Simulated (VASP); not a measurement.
# H2 in VASP: single point with PBE

Aim: the single point of H2 with PBE.

All numbers are computed with VASP 6.6.1; they aren't measurements. Logs are shortened: lines on timing, memory, paths and dates and some standing lists are left out, and cuts for length are marked.

### Step 1. The cell of the first run

The cell holds a molecule in a box, 2 atoms: a = 12.000 Å, b = 12.600 Å, c = 13.200 Å, α = 90.00°, β = 90.00°, γ = 90.00°.

### Step 2. Single point, PBE

INCAR reads:

```
SYSTEM = H
PREC = Accurate ; ENCUT = 400
EDIFF = 1E-6 ; ISMEAR = 0
SIGMA = 0.05 ; LREAL = .FALSE.
LASPH = .TRUE. ; NELM = 120
ALGO = Normal ; ISIF = 2
LWAVE = .FALSE. ; LCHARG = .FALSE.
GGA = PE ; NBANDS = 8
GGA_COMPAT = .FALSE. ; NELMDL = -8
```

KPOINTS reads:

```
Automatic mesh
0
G
  1 1 1
  0 0 0
```

POSCAR reads:

```
H
1.0
   12.0000000000      0.0000000000      0.0000000000
    0.0000000000     12.6000000000      0.0000000000
    0.0000000000      0.0000000000     13.2000000000
H
2
Direct
    0.5000000000      0.5000000000      0.5284185426
    0.5000000000      0.5000000000      0.4715814574
```

Potentials or basis: VASP PAW PBE potentials, release 64 (H).

Started as:

```bash
$ cat potpaw_PBE.64/H/POTCAR > POTCAR
$ mpirun -np 1 vasp_gam > vasp.out
```

OUTCAR:

```text
SYSTEM = H
   PREC = Accurate
   ENCUT = 400
   EDIFF = 1E-6
   ISMEAR = 0
   LREAL = .FALSE.
   LASPH = .TRUE.
   NELM = 120
   ISIF = 2
   GGA = PE
   NELMDL = -8

 ion  position               nearest neighbor table
   1  0.500  0.500  0.528-   2 0.75
   2  0.500  0.500  0.472-   1 0.75

  LATTYP: Found a simple orthorhombic cell.
 ALAT       =    12.0000000000
 B/A-ratio  =     1.0500000000
 C/A-ratio  =     1.1000000000

  Lattice vectors:

 A1 = (  12.0000000000,   0.0000000000,   0.0000000000)
 A2 = (   0.0000000000,  12.6000000000,   0.0000000000)
 A3 = (   0.0000000000,   0.0000000000,  13.2000000000)

Analysis of symmetry for initial positions (statically):
=====================================================================
 Subroutine PRICEL returns:
 Original cell was already a primitive cell.

 Routine SETGRP: Setting up the symmetry group for a
 simple orthorhombic supercell.

 Subroutine GETGRP returns: Found  8 space group operations
 (whereof  8 operations were pure point group operations)
 out of a pool of  8 trial point group operations.

The static configuration has the point symmetry D_2h.

Analysis of symmetry for dynamics (positions and initial velocities):
=====================================================================
 Subroutine PRICEL returns:
 Original cell was already a primitive cell.

 Routine SETGRP: Setting up the symmetry group for a
 simple orthorhombic supercell.

 Subroutine GETGRP returns: Found  8 space group operations
 (whereof  8 operations were pure point group operations)
 out of a pool of  8 trial point group operations.

The dynamic configuration has the point symmetry D_2h.

 Subroutine INISYM returns: Found  8 space group operations
 (whereof  8 operations are pure point group operations),
 and found     1 'primitive' translations

----------------------------------------------------------------------------------------

                                     Primitive cell

  volume of cell :    1995.8400

  direct lattice vectors                    reciprocal lattice vectors
    12.000000000  0.000000000  0.000000000     0.083333333  0.000000000  0.000000000
     0.000000000 12.600000000  0.000000000     0.000000000  0.079365079  0.000000000
     0.000000000  0.000000000 13.200000000     0.000000000  0.000000000  0.075757576

  length of vectors
    12.000000000 12.600000000 13.200000000     0.083333333  0.079365079  0.075757576

  position of ions in fractional coordinates (direct lattice)
     0.500000000  0.500000000  0.528418543
     0.500000000  0.500000000  0.471581457

  ion indices of the primitive-cell ions
   primitive index   ion index
                 1           1
                 2           2

----------------------------------------------------------------------------------------

 KPOINTS: Automatic mesh

Automatic generation of k-mesh.
 Grid dimensions read from file:
 generate k-points for:    1    1    1

 Generating k-lattice:

  Cartesian coordinates                     Fractional coordinates (reciprocal lattice)
     0.083333333  0.000000000  0.000000000     1.000000000  0.000000000  0.000000000
     0.000000000  0.079365079  0.000000000     0.000000000  1.000000000  0.000000000
     0.000000000  0.000000000  0.075757576     0.000000000  0.000000000  1.000000000

  Length of vectors
     0.083333333  0.079365079  0.075757576

  Shift w.r.t. Gamma in fractional coordinates (k-lattice)
     0.000000000  0.000000000  0.000000000

 Subroutine IBZKPT returns following result:
 ===========================================

 Found      1 irreducible k-points:

 Following reciprocal coordinates:
            Coordinates               Weight
  0.000000  0.000000  0.000000      1.000000
   k-points           NKPTS =      1   k-points in BZ     NKDIM =      1   number of bands    NBANDS=      8
   number of dos      NEDOS =    301   number of ions     NIONS =      2
   total plane-waves  NPLWV = 604800
   dimension x,y,z NGX =    80 NGY =   84 NGZ =   90
   dimension x,y,z NGXF=   160 NGYF=  168 NGZF=  180
   ions per type =               2
   NGX,Y,Z   is equivalent  to a cutoff of  11.08, 11.08, 11.33 a.u.
   NGXF,Y,Z  is equivalent  to a cutoff of  22.17, 22.17, 22.67 a.u.
 SYSTEM =  H
   PREC   = accura    normal or accurate (medium, high low for compatibility)
   ISTART =      0    job   : 0-new  1-cont  2-samecut
   ICHARG =      2    charge: 1-file 2-atom 10-const
   ISPIN  =      1    spin polarized calculation?
   LNONCOLLINEAR =      F non collinear calculations
   LSORBIT =      F    spin-orbit coupling
   LASPH  =      T    aspherical Exc in radial PAW
   ENCUT  =  400.0 eV  29.40 Ry    5.42 a.u.  19.57 20.55 21.53*2*pi/ulx,y,z
   NELM   =    120;   NELMIN=  2; NELMDL= -8     # of ELM steps
   EDIFF  = 0.1E-05   stopping-criterion for ELM
   LREAL  =      F    real-space projection
   EDIFFG = 0.1E-04   stopping-criterion for IOM
   NSW    =      0    number of steps for IOM
   IBRION =     -1    ionic relax: 0-MD 1-quasi-New 2-CG
   NFREE  =      0    steps in history (QN), initial steepest desc. (CG)
   ISIF   =      2    stress and relaxation
   ISYM   =      2    0-nonsym 1-usesym 2-fastsym
   POTIM  = 0.5000    time-step for ionic-motion
   TEBEG  =    0.0;   TEEND  =   0.0 temperature during run
   PSTRESS=    0.0 pullay stress
   NELECT =       2.0000    total number of electrons
   NUPDOWN=      -1.0000    fix difference up-down
   EMIN   =  10.00;   EMAX   =-10.00  energy-range for DOS
   EFERMI =   0.00;   METHOD = LEGACY
   ISMEAR =     0;   SIGMA  =   0.05  broadening in eV -4-tet -1-fermi 0-gaus
   EFERMI_NEDOS =   21; number of points for ismear=-14 and -15
   IALGO  =     38    algorithm
   IMIX   =      4    mixing-type and parameters
     AMIX     =   0.40;   BMIX     =  1.00
     AMIX_MAG =   1.60;   BMIX_MAG =  1.00
  volume/ion in A,a.u.               =     997.92      6734.30
  Fermi-wavevector in a.u.,A,eV,Ry     =   0.163824  0.309582  0.365155  0.026838
  Thomas-Fermi vector in A             =   0.863062
   LORBIT       =      0    0 simple, 1 ext, 2 COOP (PROOUT), +10 PAW based schemes
   GGA     = PE    functional components
   LHFCALC =     F    Hartree Fock is set to
   AEXX    =    0.0000 exact exchange contribution
   IVDW    =     0    specifies the selected vdW correction
   LEPSILON=     F    determine dielectric tensor
   LRPA    =     F    only Hartree local field effects (RPA)
 non-spin polarized calculation
 Gauss-broadening in eV      SIGMA  =   0.05
  energy-cutoff  :      400.00
  volume of cell :     1995.84
 maximum number of plane-waves:     18163
 NGX is ok and might be reduce to    80

 number of electron       1.9999998 magnetization

 Free energy of the ion-electron system (eV)
  ---------------------------------------------------
  ext. energy  EPLUGINS =         0.00000000
  ---------------------------------------------------
  free energy    TOTEN  =        -6.76058878 eV

  energy without entropy =       -6.76058878  energy(sigma->0) =       -6.76058878

 E-fermi : -10.0515     XC(G=0):  -0.2025

 val. band max:      -10.3154243420   @ k =   0.0000   0.0000   0.0000
 cond. band min:      -0.1061205425   @ k =   0.0000   0.0000   0.0000
 fundamental gap:     10.2093037994
 Fermi energy:       -10.0514656660

 k-point     1 :       0.0000    0.0000    0.0000
  band No.  band energies     occupation
      1     -10.3154      2.00000
      2      -0.1061      0.00000
      3       0.2412      0.00000
      4       0.6705      0.00000
      5       0.7364      0.00000
      6       0.7459      0.00000
      7       0.8711      0.00000
      8       0.9694      0.00000

------------------------ aborting loop because EDIFF is reached ----------------------------------------

  FORCE on cell =-STRESS in cart. coord.  units (eV):
  Direction    XX          YY          ZZ          XY          YZ          ZX
  --------------------------------------------------------------------------------------
  -------------------------------------------------------------------------------------
  Total       -0.1198995     -0.1194415     -0.1447829      0.0000000      0.0000000      0.0000000
  in kB       -0.0962504     -0.0958827     -0.1162257      0.0000000      0.0000000      0.0000000
  external PRESSURE =      -0.1027862 kB  Pullay stress =       0.0000000 kB

 VOLUME and BASIS-vectors are now :
 -----------------------------------------------------------------------------
  energy-cutoff  :      400.00
  volume of cell :     1995.84
      direct lattice vectors                 reciprocal lattice vectors
    12.000000000  0.000000000  0.000000000     0.083333333  0.000000000  0.000000000
     0.000000000 12.600000000  0.000000000     0.000000000  0.079365079  0.000000000
     0.000000000  0.000000000 13.200000000     0.000000000  0.000000000  0.075757576

 POSITION                                       TOTAL-FORCE (eV/Angst)
 -----------------------------------------------------------------------------------
      6.00000      6.30000      6.97512         0.000000      0.000000      0.012619
      6.00000      6.30000      6.22488         0.000000      0.000000     -0.012619
 -----------------------------------------------------------------------------------
    total drift:                                0.000000      0.000000     -0.000000

  FREE ENERGIE OF THE ION-ELECTRON SYSTEM (eV)
  ---------------------------------------------------
  free  energy   TOTEN  =        -6.7605887807 eV

  energy  without entropy=       -6.7605887807  energy(sigma->0) =       -6.76058878
```

Wall time 65 s (1 thread of Intel Xeon 8481C, shared host); peak memory 0.86 GiB.

What came out:

```yaml
Free_energy: -6.7606 eV
Largest_force: 0.013 eV/Å
Gap_between_the_frontier_levels: 10.21 eV
```

Forces on the atoms (eV/Å):
```
H    0.000  0.000  0.013
H    0.000  0.000 -0.013
```
